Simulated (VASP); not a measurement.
# AlN (P6_3mc) in VASP: notebook

Aim: see how the results for AlN move with the level of theory and the settings. Levels: PBE, r2SCAN. Tasks: single point.

Everything below comes from runs of VASP 6.6.1. Logs are shortened: lines on timing, memory, paths and dates and some standing lists are left out, and cuts for length are marked.

## Step 1: The cell of the first run

It takes space group P6_3mc (No. 186, hexagonal). The conventional cell has a = 3.250 Å, b = 3.250 Å, c = 4.826 Å, α = 90.00°, β = 90.00°, γ = 120.00°. Within 2.5 Å of Al (site symmetry 3m) lie 4 N at 1.91 to 1.94 Å. N (site symmetry 3m) has 4 Al at 1.91 to 1.94 Å within 2.5 Å.

## Step 2: Single point, PBE

The input, INCAR:

```
ALGO = Normal
EDIFF = 1E-6
ENCUT = 600
GGA = PE
GGA_COMPAT = False
ISIF = 2
ISMEAR = 0
LASPH = True
LCHARG = False
LREAL = False
LWAVE = False
NBANDS = 16
NELM = 120
PREC = Accurate
SIGMA = 0.01
```

The input, KPOINTS:

```
k-points
0
Gamma
  6 6 4
```

The input, POSCAR:

```
AlN
1.0
    3.2500000000      0.0000000000      0.0000000000
   -1.6250000000      2.8145825623      0.0000000000
    0.0000000000      0.0000000000      4.8261117923
Al N
2 2
Direct
    0.3333333333      0.6666666667     -0.0082859907
    0.6666666667      0.3333333333      0.4917140093
    0.3333333333      0.6666666667      0.3882859907
    0.6666666667      0.3333333333      0.8882859907
```

Potentials or basis: VASP PAW PBE potentials, release 64 (Al, N).

Run with:

```console
cat potpaw_PBE.64/Al/POTCAR potpaw_PBE.64/N/POTCAR > POTCAR
mpirun -np 1 vasp_std > vasp.out
```

OUTCAR:

```text
EDIFF = 1E-6
   ENCUT = 600
   GGA = PE
   ISIF = 2
   ISMEAR = 0
   LASPH = True
   LREAL = False
   NELM = 120
   PREC = Accurate

 ion  position               nearest neighbor table
   1  0.333  0.667  0.992-   3 1.91   4 1.94   4 1.94   4 1.94   2 3.06   2 3.06   2 3.06   2 3.06
                             2 3.06   2 3.06
   2  0.667  0.333  0.492-   4 1.91   3 1.94   3 1.94   3 1.94   1 3.06   1 3.06   1 3.06   1 3.06
                             1 3.06   1 3.06
   3  0.333  0.667  0.388-   1 1.91   2 1.94   2 1.94   2 1.94
   4  0.667  0.333  0.888-   2 1.91   1 1.94   1 1.94   1 1.94

  LATTYP: Found a hexagonal cell.
 ALAT       =     3.2500000000
 C/A-ratio  =     1.4849574746

  Lattice vectors:

 A1 = (   3.2500000000,   0.0000000000,   0.0000000000)
 A2 = (  -1.6250000000,   2.8145825623,   0.0000000000)
 A3 = (   0.0000000000,   0.0000000000,   4.8261117923)

Analysis of symmetry for initial positions (statically):
=====================================================================
 Subroutine PRICEL returns:
 Original cell was already a primitive cell.

 Routine SETGRP: Setting up the symmetry group for a
 hexagonal supercell.

 Subroutine GETGRP returns: Found 12 space group operations
 (whereof  6 operations were pure point group operations)
 out of a pool of 24 trial point group operations.

The static configuration has the point symmetry C_3v.
 The point group associated with its full space group is C_6v.

Analysis of symmetry for dynamics (positions and initial velocities):
=====================================================================
 Subroutine PRICEL returns:
 Original cell was already a primitive cell.

 Routine SETGRP: Setting up the symmetry group for a
 hexagonal supercell.

 Subroutine GETGRP returns: Found 12 space group operations
 (whereof  6 operations were pure point group operations)
 out of a pool of 24 trial point group operations.

The dynamic configuration has the point symmetry C_3v.
 The point group associated with its full space group is C_6v.

 Subroutine INISYM returns: Found 12 space group operations
 (whereof  6 operations are pure point group operations),
 and found     1 'primitive' translations

----------------------------------------------------------------------------------------

                                     Primitive cell

  volume of cell :      44.1463

  direct lattice vectors                    reciprocal lattice vectors
     3.250000000  0.000000000  0.000000000     0.307692308  0.177646237  0.000000000
    -1.625000000  2.814582562  0.000000000     0.000000000  0.355292473  0.000000000
     0.000000000  0.000000000  4.826111792     0.000000000  0.000000000  0.207206141

  length of vectors
     3.250000000  3.250000000  4.826111792     0.355292473  0.355292473  0.207206141

  position of ions in fractional coordinates (direct lattice)
     0.333333333  0.666666667  0.991714009
     0.666666667  0.333333333  0.491714009
     0.333333333  0.666666667  0.388285991
     0.666666667  0.333333333  0.888285991

  ion indices of the primitive-cell ions
   primitive index   ion index
                 1           1
                 2           2
                 3           3
                 4           4

----------------------------------------------------------------------------------------

 KPOINTS: k-points

Automatic generation of k-mesh.
 Grid dimensions read from file:
 generate k-points for:    6    6    4

 Generating k-lattice:

  Cartesian coordinates                     Fractional coordinates (reciprocal lattice)
     0.051282051  0.029607706  0.000000000     0.166666667  0.000000000  0.000000000
     0.000000000  0.059215412  0.000000000     0.000000000  0.166666667  0.000000000
     0.000000000  0.000000000  0.051801535     0.000000000  0.000000000  0.250000000

  Length of vectors
     0.059215412  0.059215412  0.051801535

  Shift w.r.t. Gamma in fractional coordinates (k-lattice)
     0.000000000  0.000000000  0.000000000

 Subroutine IBZKPT returns following result:
 ===========================================

 Found     21 irreducible k-points:

 Following reciprocal coordinates:
            Coordinates               Weight
  0.000000  0.000000  0.000000      1.000000
  0.166667 -0.000000  0.000000      6.000000
  0.333333 -0.000000  0.000000      6.000000
  0.500000 -0.000000  0.000000      3.000000
  0.166667  0.166667  0.000000      6.000000
  0.333333  0.166667  0.000000     12.000000
[... 13 lines left out ...]
  0.333333  0.166667  0.500000     12.000000
  0.333333  0.333333  0.500000      2.000000
   k-points           NKPTS =     21   k-points in BZ     NKDIM =     21   number of bands    NBANDS=     16
   number of dos      NEDOS =    301   number of ions     NIONS =      4
   total plane-waves  NPLWV =  31360
   dimension x,y,z NGX =    28 NGY =   28 NGZ =   40
   dimension x,y,z NGXF=    56 NGYF=   56 NGZF=   80
   ions per type =               2   2
   NGX,Y,Z   is equivalent  to a cutoff of  14.32, 14.32, 13.78 a.u.
   NGXF,Y,Z  is equivalent  to a cutoff of  28.65, 28.65, 27.56 a.u.
 SYSTEM =  unknown system
   PREC   = accura    normal or accurate (medium, high low for compatibility)
   ISTART =      0    job   : 0-new  1-cont  2-samecut
   ICHARG =      2    charge: 1-file 2-atom 10-const
   ISPIN  =      1    spin polarized calculation?
   LNONCOLLINEAR =      F non collinear calculations
   LSORBIT =      F    spin-orbit coupling
   LASPH  =      T    aspherical Exc in radial PAW
   ENCUT  =  600.0 eV  44.10 Ry    6.64 a.u.   6.49  6.49  9.64*2*pi/ulx,y,z
   NELM   =    120;   NELMIN=  2; NELMDL= -5     # of ELM steps
   EDIFF  = 0.1E-05   stopping-criterion for ELM
   LREAL  =      F    real-space projection
   EDIFFG = 0.1E-04   stopping-criterion for IOM
   NSW    =      0    number of steps for IOM
   IBRION =     -1    ionic relax: 0-MD 1-quasi-New 2-CG
   NFREE  =      0    steps in history (QN), initial steepest desc. (CG)
   ISIF   =      2    stress and relaxation
   ISYM   =      2    0-nonsym 1-usesym 2-fastsym
   POTIM  = 0.5000    time-step for ionic-motion
   TEBEG  =    0.0;   TEEND  =   0.0 temperature during run
   PSTRESS=    0.0 pullay stress
   NELECT =      16.0000    total number of electrons
   NUPDOWN=      -1.0000    fix difference up-down
   EMIN   =  10.00;   EMAX   =-10.00  energy-range for DOS
   EFERMI =   0.00;   METHOD = LEGACY
   ISMEAR =     0;   SIGMA  =   0.01  broadening in eV -4-tet -1-fermi 0-gaus
   EFERMI_NEDOS =   21; number of points for ismear=-14 and -15
   IALGO  =     38    algorithm
   IMIX   =      4    mixing-type and parameters
     AMIX     =   0.40;   BMIX     =  1.00
     AMIX_MAG =   1.60;   BMIX_MAG =  1.00
  volume/ion in A,a.u.               =      11.04        74.48
  Fermi-wavevector in a.u.,A,eV,Ry     =   1.167212  2.205712 18.536372  1.362385
  Thomas-Fermi vector in A             =   2.303716
   LORBIT       =      0    0 simple, 1 ext, 2 COOP (PROOUT), +10 PAW based schemes
   GGA     = PE    functional components
   LHFCALC =     F    Hartree Fock is set to
   AEXX    =    0.0000 exact exchange contribution
   IVDW    =     0    specifies the selected vdW correction
   LEPSILON=     F    determine dielectric tensor
   LRPA    =     F    only Hartree local field effects (RPA)
 non-spin polarized calculation
 Gauss-broadening in eV      SIGMA  =   0.01
  energy-cutoff  :      600.00
  volume of cell :       44.15
 maximum number of plane-waves:      1519
 NGX is ok and might be reduce to    28

 number of electron      15.9999998 magnetization

 Free energy of the ion-electron system (eV)
  ---------------------------------------------------
  ext. energy  EPLUGINS =         0.00000000
  ---------------------------------------------------
  free energy    TOTEN  =       -29.61407412 eV

  energy without entropy =      -29.61407412  energy(sigma->0) =      -29.61407412

 E-fermi :   6.1416     XC(G=0): -10.6727

 val. band max:        6.0476085952   @ k =   0.0000   0.0000   0.0000
 cond. band min:       9.3645738554   @ k =   0.0000   0.0000   0.0000
 fundamental gap:      3.3169652602
 Fermi energy:         6.1415638016

 k-point     1 :       0.0000    0.0000    0.0000
  band No.  band energies     occupation
      1      -9.2259      2.00000
      2      -6.9357      2.00000
      3       0.1554      2.00000
      4       4.4582      2.00000
      5       4.4582      2.00000
      6       5.3249      2.00000
[... 8 lines left out ...]
     15      17.8414      0.00000
     16      19.2970      0.00000

 k-point     2 :       0.1667   -0.0000    0.0000
  band No.  band energies     occupation
      1      -8.9208      2.00000
      2      -6.8121      2.00000
      3       0.5247      2.00000
      4       3.1937      2.00000
      5       4.0886      2.00000
      6       4.1308      2.00000
[... 8 lines left out ...]
     15      17.6728      0.00000
     16      17.8235      0.00000

 k-point     3 :       0.3333   -0.0000    0.0000
  band No.  band energies     occupation
      1      -8.1341      2.00000
      2      -6.6449      2.00000
      3       1.2553      2.00000
      4       1.5393      2.00000
      5       2.5391      2.00000
      6       3.5322      2.00000
[... 8 lines left out ...]
     15      17.5730      0.00000
     16      18.9075      0.00000

 k-point     4 :       0.5000   -0.0000    0.0000
  band No.  band energies     occupation
      1      -7.4975      2.00000
      2      -6.7490      2.00000
      3       0.4480      2.00000
      4       1.8362      2.00000
      5       2.4895      2.00000
      6       3.3013      2.00000
[... 8 lines left out ...]
     15      17.7855      0.00000
     16      20.1621      0.00000
[... 267 lines left out ...]
 k-point    19 :       0.1667    0.1667    0.5000
  band No.  band energies     occupation
      1      -7.6025      2.00000
      2      -7.6025      2.00000
      3       1.4469      2.00000
      4       1.4469      2.00000
      5       3.8320      2.00000
      6       3.8320      2.00000
[... 8 lines left out ...]
     15      17.8916      0.00000
     16      17.8916      0.00000

 k-point    20 :       0.3333    0.1667    0.5000
  band No.  band energies     occupation
      1      -7.0979      2.00000
      2      -7.0979      2.00000
      3       0.5690      2.00000
      4       0.5690      2.00000
      5       3.0407      2.00000
      6       3.0407      2.00000
[... 8 lines left out ...]
     15      18.5182      0.00000
     16      18.5182      0.00000

 k-point    21 :       0.3333    0.3333    0.5000
  band No.  band energies     occupation
      1      -6.9180      2.00000
      2      -6.9180      2.00000
      3       0.7715      2.00000
      4       0.7715      2.00000
      5       1.9987      2.00000
      6       1.9987      2.00000
[... 8 lines left out ...]
     15      19.2325      0.00000
     16      19.2325      0.00000

------------------------ aborting loop because EDIFF is reached ----------------------------------------

  FORCE on cell =-STRESS in cart. coord.  units (eV):
  Direction    XX          YY          ZZ          XY          YZ          ZX
  --------------------------------------------------------------------------------------
  -------------------------------------------------------------------------------------
  Total       -3.7399996     -3.7399996      0.8860707      0.0000000      0.0000000      0.0000000
  in kB     -135.7336116   -135.7336116     32.1576429      0.0000000      0.0000000      0.0000000
  external PRESSURE =     -79.7698601 kB  Pullay stress =       0.0000000 kB

 VOLUME and BASIS-vectors are now :
 -----------------------------------------------------------------------------
  energy-cutoff  :      600.00
  volume of cell :       44.15
      direct lattice vectors                 reciprocal lattice vectors
     3.250000000  0.000000000  0.000000000     0.307692308  0.177646237  0.000000000
    -1.625000000  2.814582562  0.000000000     0.000000000  0.355292473  0.000000000
     0.000000000  0.000000000  4.826111792     0.000000000  0.000000000  0.207206141

 POSITION                                       TOTAL-FORCE (eV/Angst)
 -----------------------------------------------------------------------------------
     -0.00000      1.87639      4.78612        -0.000000      0.000000      0.005238
      1.62500      0.93819      2.37307         0.000000     -0.000000      0.005238
     -0.00000      1.87639      1.87391         0.000000      0.000000     -0.005238
      1.62500      0.93819      4.28697        -0.000000     -0.000000     -0.005238
 -----------------------------------------------------------------------------------
    total drift:                               -0.000000      0.000000      0.000591

  FREE ENERGIE OF THE ION-ELECTRON SYSTEM (eV)
  ---------------------------------------------------
  free  energy   TOTEN  =       -29.6140741151 eV

  energy  without entropy=      -29.6140741151  energy(sigma->0) =      -29.61407412
```

Run time: 15 s. Hardware: 1 thread of Intel Xeon Platinum 8259CL at 2.50GHz (Skylake/Cascade Lake), shared host; peak memory 0.17 GiB.

What came out:

```
Free energy            : -29.6141 eV
Pressure               : -8.0 GPa
Largest force          : 0.005 eV/Å
Band gap on the k mesh : 3.32 eV
```

Forces in eV/Å, atoms in the order of the input:
```
Al   0.000  0.000  0.005
Al   0.000  0.000  0.005
N    0.000  0.000 -0.005
N    0.000  0.000 -0.005
```

Caveat: the stress differs along the axes, from -14 to 3 GPa.

## Step 3: Single point, r2SCAN

POSCAR is that of step 2.

The input, INCAR.step1:

```
  PREC = Accurate
  ENCUT = 660
  ISMEAR = 0
  SIGMA = 0.01
  LREAL = F
  LASPH = T
  NELM = 120
  NBANDS = 16
  GGA = PE
  ALGO = Normal
  EDIFF = 1E-5
  LWAVE = T
  LCHARG = F
  GGA_COMPAT = F
```

The input, INCAR.step2:

```
  PREC = Accurate
  ENCUT = 660
  EDIFF = 1E-6
  ISMEAR = 0
  SIGMA = 0.01
  LREAL = F
  LASPH = T
  NELM = 120
  ALGO = Normal
  ISIF = 2
  LWAVE = F
  LCHARG = F
  METAGGA = R2SCAN
  LMIXTAU = T
  NBANDS = 16
  ISTART = 1
  GGA_COMPAT = F
```

The input, KPOINTS:

```
regular mesh
0
Gamma
  6 6 4
```

Potentials or basis: VASP PAW PBE potentials, release 64 (Al, N).

Run with:

```console
cat potpaw_PBE.64/Al/POTCAR potpaw_PBE.64/N/POTCAR > POTCAR
cp INCAR.step1 INCAR
mpirun -np 1 vasp_std > vasp.out
cp INCAR.step2 INCAR
mpirun -np 1 vasp_std > vasp.out
```

It took 64 s on 1 thread of Intel Xeon Platinum 8259CL at 2.50GHz (Skylake/Cascade Lake), shared host; peak memory 0.18 GiB.

Results (log left out):

```
Free energy            : -38.2078 eV
Pressure               : -12.6 GPa
Largest force          : 0.063 eV/Å
Band gap on the k mesh : 3.94 eV
```

Forces in eV/Å, atoms in the order of the input:
```
Al   0.000  0.000  0.063
Al   0.000  0.000  0.063
N    0.000  0.000 -0.063
N    0.000  0.000 -0.063
```

Stress tensor (GPa, compression positive):
```
-18.62   0.00   0.00
  0.00 -18.62   0.00
  0.00   0.00  -0.67
```

Levels at points of the mesh, in eV from the valence-band top:
| k point | band 6 | band 7 | band 8 | band 9 | band 10 | band 11 |
| --- | --- | --- | --- | --- | --- | --- |
| (0.00, 0.00, 0.00) | -0.76 | -0.76 | 0.00 | 3.94 | 5.94 | 10.47 |
| (0.50, 0.00, 0.00) | -2.82 | -1.98 | -1.08 | 5.55 | 6.45 | 8.07 |
| (0.00, 0.00, 0.50) | -1.22 | -1.22 | -1.22 | 6.11 | 6.11 | 10.71 |
| (0.50, 0.00, 0.50) | -2.06 | -1.45 | -1.45 | 5.58 | 5.58 | 9.42 |

Caveat: the stress differs along the axes, from -19 to -1 GPa; the PAW data sets were made with another functional, which shifts forces and pressure a little.
